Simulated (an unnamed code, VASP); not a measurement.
**One calculation of BeS, two programs**

The input POSCAR:

```
BeS
1.0
    0.0000000000      2.4661366100      2.4661366100
    2.4661366100      0.0000000000      2.4661366100
    2.4661366100      2.4661366100      0.0000000000
Be S
1 1
Direct
    0.0000000000      0.0000000000      0.0000000000
    0.2500000000      0.2500000000      0.2500000000
```

INCAR.step1

```
ALGO     = Normal         # electronic algorithm
EDIFF    = 1E-4           # SCF threshold, eV
ENCUT    = 520            # plane-wave cutoff, eV
GGA      = PE             # functional
ISMEAR   = -1             # smearing method
LASPH    = True           # aspherical terms in the spheres
LCHARG   = False          # write CHGCAR
LREAL    = False          # projectors in reciprocal space
LWAVE    = True           # write WAVECAR
NELM     = 80             # most SCF steps
PREC     = Accurate       # precision mode
SIGMA    = 0.02           # smearing width, eV
```

The input INCAR.step2:

```
ALGO     = Normal         # electronic algorithm
EDIFF    = 1E-6           # SCF threshold, eV
EDIFFG   = -0.01          # ionic threshold
ENCUT    = 520            # plane-wave cutoff, eV
IBRION   = 2              # ionic algorithm
ISIF     = 2              # what is computed and relaxed
ISMEAR   = -1             # smearing method
ISTART   = 1            
LASPH    = True           # aspherical terms in the spheres
LCHARG   = False          # write CHGCAR
LMIXTAU  = True         
LREAL    = False          # projectors in reciprocal space
LWAVE    = False          # write WAVECAR
METAGGA  = R2SCAN         # meta-GGA
NELM     = 80             # most SCF steps
NSW      = 50             # ionic steps
PREC     = Accurate       # precision mode
SIGMA    = 0.02           # smearing width, eV
```

The input KPOINTS:

```
k-points
0
Gamma
  10 10 10
```

Input for the unnamed code:

```yaml
crystal:
  lattice:
    - [0.0, 2.46613661, 2.46613661]
    - [2.46613661, 0.0, 2.46613661]
    - [2.46613661, 2.46613661, 0.0]
  atoms:
    - { symbol: Be, position: [0.0, 0.0, 0.0] }
    - { symbol: S, position: [0.25, 0.25, 0.25] }
  symmetry: { tolerance: 0.0003 }
hamiltonian:
  xc: r2scan
  pseudopotentials: { kind: paw, paw: { folder: soft_1 } }
basis:
  ecutwfc: 500
magnetization:
  spin_polarized: false
scf:
  occupations: { method: fermi_dirac, width: 0.02 }
kpoints:
  mp_grid: { grid: [10, 10, 10], shift: [0, 0, 0] }
  band_path:
    path:
      - [0.0, 0.0, 0.0]
      - [-0.5, -0.5, 0.0]
      - [-0.375, -0.375, 0.25]
      - [-0.375, 0.0, 0.375]
      - [0.0, 0.0, 0.0]
      - [0.0, 0.0, 0.5]
      - [-0.5, -0.25, 0.25]
      - [-0.5, -0.5, 0.0]
    npoints: 10
output:
  forces: true
  stress: true
  eigenvalues: true
  write_potential: true
  elf: true
  volumetric_format: npy
  dos: { e_range: [-12, 8], de: 0.05 }
relax:
  max_steps: 30
```

Alike in both runs: task relaxation of the atoms; functional r2SCAN; k mesh 10 × 10 × 10; occupations fermi-dirac, width 0.02 eV; no spin polarisation.

|  | VASP | unnamed code |
| --- | --- | --- |
| version | VASP 6.6.1 | unnamed code |
| potentials or method | VASP PAW PBE potentials, release 64 (Be, S) | PAW plane waves |
| plane-wave cutoff (eV) | 520 | 500 |
| valence electrons in the cell | 8 | 8 |

|  | VASP | unnamed code | unnamed code less VASP |
| --- | --- | --- | --- |
| gap on the k mesh at the Fermi level, each at its own relaxed structure (eV) | 3.68 | 3.67 | -0.009 |

VASP's potentials were made for PBE, not for r2SCAN. The unnamed code's warnings: stress scf threshold loose.

Noted on VASP's run: the relaxation stopped at its first step, so nothing moved.

How long it took:

- unnamed code: 3 s of wall time on 2 threads of an Intel Xeon Platinum 8375C (Ice Lake), started by `dft run input.yaml --threads 2 --pin off --max-ram 5632MiB --backend cpu --events-out ev --progress --plain --runs-dir out`.

Each run was timed once on a shared host, so it is rough. The unnamed code's time covers its whole relaxation. The unnamed code was a development build. These times show the scale of the cost.
